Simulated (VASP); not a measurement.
# Os (I4/mmm) in VASP: single point with PBEsol

Aim: the single point of Os with PBEsol.

All numbers are computed with VASP 6.6.1; they aren't measurements. Logs are shortened: lines on timing, memory, paths and dates and some standing lists are left out, and cuts for length are marked.

### Step 1. The cell of the first run

It takes space group I4/mmm (No. 139, tetragonal). The conventional cell has a = 2.833 Å, b = 2.833 Å, c = 3.773 Å, α = 90.00°, β = 90.00°, γ = 90.00°. Within 3.6 Å of Os (site symmetry 4/mmm) lie 12 Os at 2.75 to 2.83 Å.

### Step 2. Single point, PBEsol (strain +0.030 along x and y, -0.030 along z)

Input file INCAR:

```
PREC = Accurate
ENCUT = 520
EDIFF = 1E-7
ISMEAR = 0
SIGMA = 0.15
LREAL = F
LASPH = T
NELM = 60
ALGO = Normal
ISIF = 2
LWAVE = F
LCHARG = F
GGA = PS
NBANDS = 10
```

Input file KPOINTS:

```
regular mesh
0
Gamma
  20 20 20
```

Input file POSCAR:

```
Os
1.0
    0.0000000000      2.0033500000      1.8866500000
    2.0033500000      0.0000000000      1.8866500000
    2.0033500000      2.0033500000      0.0000000000
Os
1
Direct
    0.0000000000      0.0000000000      0.0000000000
```

Potentials or basis: VASP PAW PBE potentials, release 64 (Os).

Run with:

```bash
$ cat potpaw_PBE.64/Os/POTCAR > POTCAR
$ mpirun -np 1 vasp_std > vasp.out
```

OUTCAR:

```text
PREC = Accurate
   ENCUT = 520
   EDIFF = 1E-7
   ISMEAR = 0
   LREAL = F
   LASPH = T
   NELM = 60
   ISIF = 2
   GGA = PS

 ion  position               nearest neighbor table
   1  0.000  0.000  0.000-

  LATTYP: Found a body centered tetragonal cell.
 ALAT       =     2.8331647402
 C/A-ratio  =     1.3318321898

  Lattice vectors:

 A1 = (   0.0000000000,  -2.0033500000,  -1.8866500000)
 A2 = (   0.0000000000,   2.0033500000,  -1.8866500000)
 A3 = (   2.0033500000,   0.0000000000,   1.8866500000)

Analysis of symmetry for initial positions (statically):
=====================================================================
 Subroutine PRICEL returns:
 Original cell was already a primitive cell.

 Routine SETGRP: Setting up the symmetry group for a
 body centered tetragonal supercell.

 Subroutine GETGRP returns: Found 16 space group operations
 (whereof 16 operations were pure point group operations)
 out of a pool of 16 trial point group operations.

The static configuration has the point symmetry D_4h.

Analysis of symmetry for dynamics (positions and initial velocities):
=====================================================================
 Subroutine PRICEL returns:
 Original cell was already a primitive cell.

 Routine SETGRP: Setting up the symmetry group for a
 body centered tetragonal supercell.

 Subroutine GETGRP returns: Found 16 space group operations
 (whereof 16 operations were pure point group operations)
 out of a pool of 16 trial point group operations.

The dynamic configuration has the point symmetry D_4h.

 Subroutine INISYM returns: Found 16 space group operations
 (whereof 16 operations are pure point group operations),
 and found     1 'primitive' translations

----------------------------------------------------------------------------------------

                                     Primitive cell

  volume of cell :      15.1438

  direct lattice vectors                    reciprocal lattice vectors
     0.000000000  2.003350000  1.886650000    -0.249581950  0.249581950  0.265020009
     2.003350000  0.000000000  1.886650000     0.249581950 -0.249581950  0.265020009
     2.003350000  2.003350000  0.000000000     0.249581950  0.249581950 -0.265020009

  length of vectors
     2.751882891  2.751882891  2.833164740     0.441381813  0.441381813  0.441381813

  position of ions in fractional coordinates (direct lattice)
     0.000000000  0.000000000  0.000000000

  ion indices of the primitive-cell ions
   primitive index   ion index
                 1           1

----------------------------------------------------------------------------------------

 KPOINTS: regular mesh

Automatic generation of k-mesh.
 Grid dimensions read from file:
 generate k-points for:   20   20   20

 Generating k-lattice:

  Cartesian coordinates                     Fractional coordinates (reciprocal lattice)
    -0.012479098  0.012479098  0.013251000     0.050000000  0.000000000  0.000000000
     0.012479098 -0.012479098  0.013251000     0.000000000  0.050000000  0.000000000
     0.012479098  0.012479098 -0.013251000     0.000000000  0.000000000  0.050000000

  Length of vectors
     0.022069091  0.022069091  0.022069091

  Shift w.r.t. Gamma in fractional coordinates (k-lattice)
     0.000000000  0.000000000  0.000000000

 Subroutine IBZKPT returns following result:
 ===========================================

 Found    641 irreducible k-points:

 Following reciprocal coordinates:
            Coordinates               Weight
  0.000000  0.000000  0.000000      1.000000
  0.050000  0.000000  0.000000      8.000000
  0.100000  0.000000  0.000000      8.000000
  0.150000  0.000000  0.000000      8.000000
  0.200000  0.000000  0.000000      8.000000
  0.250000 -0.000000  0.000000      8.000000
[... 16 lines left out ...]
 -0.400000  0.050000  0.000000      8.000000
 -0.350000  0.050000  0.000000      8.000000
 [... further k-points ...]
   k-points           NKPTS =    641   k-points in BZ     NKDIM =    641   number of bands    NBANDS=     10
   number of dos      NEDOS =    301   number of ions     NIONS =      1
   total plane-waves  NPLWV =   9600
   dimension x,y,z NGX =    20 NGY =   20 NGZ =   24
   dimension x,y,z NGXF=    40 NGYF=   40 NGZF=   48
   ions per type =               1
   NGX,Y,Z   is equivalent  to a cutoff of  12.08, 12.08, 14.08 a.u.
   NGXF,Y,Z  is equivalent  to a cutoff of  24.16, 24.16, 28.17 a.u.
 SYSTEM =  unknown system
   PREC   = accura    normal or accurate (medium, high low for compatibility)
   ISTART =      0    job   : 0-new  1-cont  2-samecut
   ICHARG =      2    charge: 1-file 2-atom 10-const
   ISPIN  =      1    spin polarized calculation?
   LNONCOLLINEAR =      F non collinear calculations
   LSORBIT =      F    spin-orbit coupling
   LASPH  =      T    aspherical Exc in radial PAW
   ENCUT  =  520.0 eV  38.22 Ry    6.18 a.u.   5.12  5.12  5.27*2*pi/ulx,y,z
   NELM   =     60;   NELMIN=  2; NELMDL= -5     # of ELM steps
   EDIFF  = 0.1E-06   stopping-criterion for ELM
   LREAL  =      F    real-space projection
   EDIFFG = 0.1E-05   stopping-criterion for IOM
   NSW    =      0    number of steps for IOM
   IBRION =     -1    ionic relax: 0-MD 1-quasi-New 2-CG
   NFREE  =      0    steps in history (QN), initial steepest desc. (CG)
   ISIF   =      2    stress and relaxation
   ISYM   =      2    0-nonsym 1-usesym 2-fastsym
   POTIM  = 0.5000    time-step for ionic-motion
   TEBEG  =    0.0;   TEEND  =   0.0 temperature during run
   PSTRESS=    0.0 pullay stress
   NELECT =       8.0000    total number of electrons
   NUPDOWN=      -1.0000    fix difference up-down
   EMIN   =  10.00;   EMAX   =-10.00  energy-range for DOS
   EFERMI =   0.00;   METHOD = LEGACY
   ISMEAR =     0;   SIGMA  =   0.15  broadening in eV -4-tet -1-fermi 0-gaus
   EFERMI_NEDOS =   21; number of points for ismear=-14 and -15
   IALGO  =     38    algorithm
   IMIX   =      4    mixing-type and parameters
     AMIX     =   0.40;   BMIX     =  1.00
     AMIX_MAG =   1.60;   BMIX_MAG =  1.00
  volume/ion in A,a.u.               =      15.14       102.20
  Fermi-wavevector in a.u.,A,eV,Ry     =   1.323406  2.500875 23.829297  1.751404
  Thomas-Fermi vector in A             =   2.453017
   LORBIT       =      0    0 simple, 1 ext, 2 COOP (PROOUT), +10 PAW based schemes
   GGA     = PS    functional components
   LHFCALC =     F    Hartree Fock is set to
   AEXX    =    0.0000 exact exchange contribution
   IVDW    =     0    specifies the selected vdW correction
   LEPSILON=     F    determine dielectric tensor
   LRPA    =     F    only Hartree local field effects (RPA)
 non-spin polarized calculation
 Gauss-broadening in eV      SIGMA  =   0.15
  energy-cutoff  :      520.00
  volume of cell :       15.14
 maximum number of plane-waves:       428
   NGX = 11   NGY = 11   NGZ = 11

 number of electron       8.0000000 magnetization

 Free energy of the ion-electron system (eV)
  ---------------------------------------------------
  ext. energy  EPLUGINS =         0.00000000
  ---------------------------------------------------
  free energy    TOTEN  =       -11.95451159 eV

  energy without entropy =      -11.94369482  energy(sigma->0) =      -11.94910321

 E-fermi :   8.0575     XC(G=0): -13.7023

 val. band max:        8.0569447167   @ k =  -0.2500   0.3500   0.3000
 cond. band min:       8.0621141116   @ k =   0.4000   0.2000   0.1000
 fundamental gap:      0.0051693950
 Fermi energy:         8.0574862401

 k-point     1 :       0.0000    0.0000    0.0000
  band No.  band energies     occupation
      1      -2.1362      2.00000
      2       5.1273      2.00000
      3       5.1273      2.00000
      4       5.8734      2.00000
      5       7.5516      2.00000
      6       8.5062      0.00002
      7      22.3952      0.00000
      8      27.0595      0.00000
      9      27.0595      0.00000
     10      28.9791      0.00000

 k-point     2 :       0.0500    0.0000    0.0000
  band No.  band energies     occupation
      1      -2.0281      2.00000
      2       5.1081      2.00000
      3       5.1751      2.00000
      4       5.8760      2.00000
      5       7.5293      2.00000
      6       8.4625      0.00013
      7      22.5915      0.00000
      8      26.7633      0.00000
      9      27.2410      0.00000
     10      28.8060      0.00000

 k-point     3 :       0.1000    0.0000    0.0000
  band No.  band energies     occupation
      1      -1.7124      2.00000
      2       5.0236      2.00000
      3       5.2991      2.00000
      4       5.9206      2.00000
      5       7.4879      2.00000
      6       8.3513      0.00561
      7      23.1394      0.00000
      8      25.8028      0.00000
      9      27.7736      0.00000
     10      29.0509      0.00000

 k-point     4 :       0.1500    0.0000    0.0000
  band No.  band energies     occupation
      1      -1.2172      2.00000
      2       4.8679      2.00000
      3       5.4355      2.00000
      4       6.0329      2.00000
      5       7.5056      2.00000
      6       8.2326      0.09875
      7      23.8441      0.00000
      8      24.6354      0.00000
      9      28.6227      0.00000
     10      29.8265      0.00000
[... 222 lines left out ...]
 k-point    22 :      -0.4500    0.0500    0.0000
  band No.  band energies     occupation
      1       1.0983      2.00000
      2       4.9154      2.00000
      3       5.5270      2.00000
      4       7.3784      2.00000
      5      10.2412      0.00000
      6      10.3264      0.00000
      7      16.2875      0.00000
      8      22.0666      0.00000
      9      27.3759      0.00000
     10      27.9520      0.00000

 k-point    23 :      -0.4000    0.0500    0.0000
  band No.  band energies     occupation
      1       1.0842      2.00000
      2       4.9874      2.00000
      3       5.5895      2.00000
      4       6.7422      2.00000
      5       9.7836      0.00000
      6      10.0716      0.00000
      7      17.3528      0.00000
      8      22.4020      0.00000
      9      28.2892      0.00000
     10      28.3381      0.00000

 k-point    24 :      -0.3500    0.0500    0.0000
  band No.  band energies     occupation
      1       1.0026      2.00000
      2       5.1185      2.00000
      3       5.6453      2.00000
      4       5.9457      2.00000
      5       9.1647      0.00000
      6       9.7003      0.00000
      7      18.8215      0.00000
      8      23.0443      0.00000
      9      28.9795      0.00000
     10      29.7783      0.00000

 [... further k-points ...]

------------------------ aborting loop because EDIFF is reached ----------------------------------------

  FORCE on cell =-STRESS in cart. coord.  units (eV):
  Direction    XX          YY          ZZ          XY          YZ          ZX
  --------------------------------------------------------------------------------------
  -------------------------------------------------------------------------------------
  Total       -3.2512988     -3.2512988     -1.5289120      0.0000000     -0.0000000     -0.0000000
  in kB     -343.9794293   -343.9794293   -161.7551386      0.0000000     -0.0000000     -0.0000000
  external PRESSURE =    -283.2379991 kB  Pullay stress =       0.0000000 kB

 VOLUME and BASIS-vectors are now :
 -----------------------------------------------------------------------------
  energy-cutoff  :      520.00
  volume of cell :       15.14
      direct lattice vectors                 reciprocal lattice vectors
     0.000000000  2.003350000  1.886650000    -0.249581950  0.249581950  0.265020009
     2.003350000  0.000000000  1.886650000     0.249581950 -0.249581950  0.265020009
     2.003350000  2.003350000  0.000000000     0.249581950  0.249581950 -0.265020009

 POSITION                                       TOTAL-FORCE (eV/Angst)
 -----------------------------------------------------------------------------------
      0.00000      0.00000      0.00000         0.000000      0.000000      0.000000
 -----------------------------------------------------------------------------------
    total drift:                                0.000000     -0.000000      0.000000

  FREE ENERGIE OF THE ION-ELECTRON SYSTEM (eV)
  ---------------------------------------------------
  free  energy   TOTEN  =       -11.9545115932 eV

  energy  without entropy=      -11.9436948223  energy(sigma->0) =      -11.94910321
```

Wall time 37 s (1 thread of Intel Xeon 8481C, shared host); peak memory 0.22 GiB.

What came out:

```yaml
Free_energy: -11.9545 eV
Pressure: -28.3 GPa
Band_gap_on_the_k_mesh: zero (bands 4 and 5 overlap by 4.11 eV)
```

Stress tensor (GPa, compression positive):
```
-34.40   0.00   0.00
  0.00 -34.40   0.00
  0.00   0.00 -16.18
```

Levels at points of the mesh, in eV from the Fermi level:
```tsv
k point	band 2	band 3	band 4	band 5	band 6	band 7
(0.00, 0.00, 0.00)	-2.93	-2.93	-2.18	-0.51	0.45	14.34
(0.50, 0.00, 0.00)	-3.24	-2.41	-0.23	1.88	2.38	8.01
(0.50, 0.50, 0.00)	-6.25	2.08	2.77	2.77	2.99	11.03
(0.50, 0.00, 0.50)	-6.13	1.75	2.05	2.34	3.06	10.49
```

Caveat: the cell differs from its parent crystal (strain +0.030 along x and y, -0.030 along z); the stress differs along the axes, from -34 to -16 GPa; the PAW data sets were made with another functional, which shifts forces and pressure a little; spin-orbit coupling is left out, which moves the levels of the heavy elements.
